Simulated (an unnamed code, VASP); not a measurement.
TlBr: VASP beside the unnamed code

```
Tl Br
1.0
     3.99491    0.00000    0.00000
     0.00000    3.99491    0.00000
     0.00000    0.00000    3.99491
Tl Br
1 1
Direct
  0.00000 0.00000 0.00000
  0.50000 0.50000 0.50000
```

Alike in both runs: task single point; functional PBE0; k mesh 4 × 4 × 4; no spin polarisation.

|  | VASP | unnamed code |
| --- | --- | --- |
| version | VASP 6.6.1 | unnamed code |
| potentials or method | VASP PAW PBE potentials, release 64 (Tl_d, Br) | plane waves, PAW |
| plane-wave cutoff (eV) | 400 | 420 |
| occupations | gaussian, width 0.01 eV | fixed |
| valence electrons in the cell | 20 | 20 |

|  | VASP | unnamed code | unnamed code less VASP |
| --- | --- | --- | --- |
| gap on the k mesh at the Fermi level (eV) | 3.26 | 3.22 | -0.043 |
| pressure (GPa) | 0.5 | 0.7 | +0.21 |

The unnamed code's warnings: stress exchange threshold loose, stress scf threshold loose.

Spin-orbit coupling is off throughout.
